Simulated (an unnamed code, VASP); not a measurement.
## One calculation of Si12N16O, two programs

```
Si N O
1.0
     7.66339    0.00000    0.00000
    -3.83169    6.63669    0.00000
     0.00000    0.00000    5.85228
Si N O
12 16 1
Direct
  0.23099 0.82473 0.38013
  0.40598 0.22764 0.13010
  0.82500 0.59278 0.13198
  0.18422 0.40936 0.38010
  0.59423 0.76555 0.38013
  0.78336 0.18711 0.13976
  0.23192 0.82146 0.88014
  0.40594 0.22761 0.63014
  0.82504 0.59287 0.62829
  0.18684 0.41249 0.88012
  0.61114 0.76599 0.88020
  0.78335 0.18715 0.62029
  0.33638 0.67035 0.38017
  0.66847 0.33089 0.13289
  0.96837 0.67177 0.38012
  0.29957 0.96503 0.12876
  0.65400 0.68008 0.13723
  0.32533 0.28742 0.38013
  0.04319 0.34132 0.13002
  0.71753 0.03432 0.38003
  0.34633 0.67361 0.88013
  0.66846 0.33094 0.62734
  0.96649 0.66577 0.88015
  0.29957 0.96501 0.63150
  0.65430 0.68048 0.62310
  0.33686 0.29858 0.88012
  0.04317 0.34117 0.63019
  0.72038 0.05013 0.88002
  0.86893 0.97631 0.88062
```

Alike in both runs: functional PBE; k mesh 1 × 1 × 1; occupations fermi-dirac, width 0.01 eV; no spin polarisation.

The unnamed code relaxed the structure, and its values are those at the end. VASP's run is a single point on that final structure, the one shown.

|  | VASP | unnamed code |
| --- | --- | --- |
| version | VASP 6.6.1 | unnamed code |
| potentials or method | VASP PAW PBE potentials, release 64 (Si, N, O), cutoff 520 eV | plane-wave PAW DFT |
| valence electrons in the cell | 134 | 134 |

VASP gave:

* rms of the force components (eV/Å): 0.030

**Question.** Which values does the unnamed code return?

**Answer.** rms of the force components (eV/Å): 0.002.

With one functional, cell and mesh, what is left measures potentials, basis and numerics. The unnamed code's warnings: open shared shell at semilocal close.

Time and hardware:

- unnamed code: 17 s of wall time on 8 threads of an AMD EPYC 7R43 (Zen 3), started by `dft run input.yaml --threads 8 --pin off --max-ram 18841MiB --backend cpu --events-out ev --progress --plain --runs-dir out`.

Each time is that of a single run on a host shared with other jobs, which can slow it. The unnamed code's time covers its whole relaxation, of 19 steps. The unnamed code was a development build.
